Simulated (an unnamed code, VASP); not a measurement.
**One calculation of Lu, two programs**

POSCAR

```
Lu
1.0
    3.4624620083      0.0000000000      0.0000000000
   -1.7312310041      2.9985800589      0.0000000000
    0.0000000000      0.0000000000      5.4913664532
Lu
2
Direct
    0.3333333333      0.6666666667      0.2500000000
    0.6666666667      0.3333333333      0.7500000000
```

INCAR.step1

```
SYSTEM = Lu
PREC = Accurate ; ENCUT = 520
ISMEAR = -1 ; SIGMA = 0.03
LREAL = .FALSE. ; LASPH = .TRUE.
NELM = 80 ; NBANDS = 32
GGA = PE ; ALGO = Normal
EDIFF = 1E-4 ; LWAVE = .TRUE.
LCHARG = .FALSE.
```

INCAR.step2

```
SYSTEM = Lu
PREC = Accurate ; ENCUT = 520
EDIFF = 1E-8 ; ISMEAR = -1
SIGMA = 0.03 ; LREAL = .FALSE.
LASPH = .TRUE. ; NELM = 80
ALGO = Normal ; ISIF = 2
LWAVE = .FALSE. ; LCHARG = .FALSE.
METAGGA = R2SCAN ; LMIXTAU = .TRUE.
LEFG = .TRUE. ; NBANDS = 32
ISTART = 1
```

KPOINTS

```
regular mesh
0
G
  13 13 8
  0 0 0
```

Input for the unnamed code:

```yaml
crystal:
  lattice:
    - [3.4624620083, 0.0, 0.0]
    - [-1.7312310041, 2.9985800589, 0.0]
    - [0.0, 0.0, 5.4913664532]
  atoms:
    - { symbol: Lu, position: [0.3333333333, 0.6666666667, 0.25] }
    - { symbol: Lu, position: [0.6666666667, 0.3333333333, 0.75] }
kpoints:
  mp_grid: { grid: [13, 13, 8] }
scf:
  occupations: { method: fermi_dirac, width: 0.03 }
hamiltonian:
  xc: r2scan
  pseudopotentials: { kind: paw }
output:
  forces: true
  stress: true
  eigenvalues: true
  efg: { contact_densities: true }
  write_density: true
  write_potential: true
  elf: true
  volumetric_format: npy
```

Change from the starting cell: functional r2scan, volume scaled by 0.96, PAW files.

Alike in both runs: task electric field gradients; functional r2SCAN; k mesh 13 × 13 × 8; occupations fermi-dirac, width 0.03 eV; no spin polarisation.

```csv
,VASP,unnamed code
version,VASP 6.6.1,unnamed code
potentials or method,"VASP PAW PBE potentials, release 64 (Lu)","PAW with the unnamed code's default frozen-core files, scalar-relativistic"
plane-wave cutoff (eV),520,500
valence electrons in the cell,50,50
```

The unnamed code gave:

* pressure (GPa): 0.9
* traceless stress, the component that is largest in VASP (GPa): -0.92
* size of Vzz on the site where it differs most (V/Å²): 54.9

Estimate VASP's values.

pressure (GPa): 1.3; traceless stress, the component that is largest in VASP (GPa): -0.90; size of Vzz on the site where it differs most (V/Å²): 62.0.

VASP's potentials were made for PBE, not for r2SCAN. The functional is the same, so the differences come from potentials, cutoffs and numerics.

Neither program's run includes spin-orbit coupling.

How long it took:

- unnamed code: 51 s of wall time on 1 thread of an Arm Neoverse V2, started by `dft run input.yaml --threads 1 --pin off --max-ram 2048MiB --backend cpu --events-out ev --progress --plain --runs-dir out`.

Each time is that of a single run on a host shared with other jobs, which can slow it. A run may also have computed things that aren't shown. The unnamed code was a development build.
